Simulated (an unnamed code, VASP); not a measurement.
One calculation of ZnF2, two programs

The input INCAR:

```
ALGO = Normal ; EDIFF = 1E-6
ENCUT = 600 ; GGA = PE
GGA_COMPAT = F ; ISIF = 2
ISMEAR = 0 ; LASPH = T
LCHARG = F ; LREAL = F
LWAVE = F ; NBANDS = 35
NELM = 120 ; PREC = Accurate
SIGMA = 0.1
```

KPOINTS

```
k-points
0
Gamma
  4 4 6
```

POSCAR

```
ZnF2
1.0
    4.7038000000      0.0000000000      0.0000000000
    0.0000000000      4.7038000000      0.0000000000
    0.0000000000      0.0000000000      3.1336000000
Zn F
2 4
Direct
    0.0000000000      0.0000000000      0.0000000000
    0.5000000000      0.5000000000      0.5000000000
    0.3035000000      0.3035000000      0.0000000000
    0.1965000000      0.8035000000      0.5000000000
    0.6965000000      0.6965000000      0.0000000000
    0.8035000000      0.1965000000      0.5000000000
```

Input for the unnamed code:

```yaml
crystal:
  lattice:
    - [4.7038, 0.0, 0.0]
    - [0.0, 4.7038, 0.0]
    - [0.0, 0.0, 3.1336]
  atoms:
    - { symbol: Zn, position: [0.0, 0.0, 0.0] }
    - { symbol: Zn, position: [0.5, 0.5, 0.5] }
    - { symbol: F, position: [0.3035, 0.3035, 0.0] }
    - { symbol: F, position: [0.1965, 0.8035, 0.5] }
    - { symbol: F, position: [0.6965, 0.6965, 0.0] }
    - { symbol: F, position: [0.8035, 0.1965, 0.5] }
basis:
  ecutwfc: 420
kpoints:
  mp_grid: { grid: [4, 4, 6] }
hamiltonian:
  xc: pbe
scf:
  occupations: { method: gaussian, width: 0.1 }
output:
  forces: true
  stress: true
  eigenvalues: true
```

Alike in both runs: task single point; functional PBE; k mesh 4 × 4 × 6; occupations gaussian, width 0.1 eV; no spin polarisation.

|  | VASP | unnamed code |
| --- | --- | --- |
| version | VASP 6.6.1 | unnamed code |
| potentials or method | VASP PAW PBE potentials, release 64 (Zn, F) | scalar-relativistic, plane waves, PAW |
| plane-wave cutoff (eV) | 600 | 420 |
| valence electrons in the cell | 52 | 52 |

```csv
,VASP,unnamed code,unnamed code less VASP
gap on the k mesh at the Fermi level (eV),3.51,3.58,+0.077
least direct gap on the mesh (eV),3.51,3.58,+0.077
pressure (GPa),6.7,6.1,-0.62
"traceless stress, the component that is largest in VASP (GPa)",0.65,0.45,-0.197
rms of the force components (eV/Å),0.025,0.020,-0.0050
```

Atom by atom the forces differ by 0.005 eV/Å (rms over components). With one functional, cell and mesh, what is left measures potentials, basis and numerics.

Run times:

|  | unnamed code | VASP |
| --- | --- | --- |
| wall time | 0.49 s | not given |
| run on | 4 threads | 1 core |
| processor | AMD EPYC 9R45 (Zen 5) | Intel Xeon 8259CL |
| launch command | `dft run input.yaml --threads 4 --pin off --max-ram 5120MiB --backend cpu --events-out ev --progress --plain --runs-dir out` | `mpirun -np 1 vasp_std > vasp.out` |

Each run was timed once on a shared host, so it is rough. A run may also have computed things that aren't shown. The unnamed code was a development build. These times show the scale of the cost.
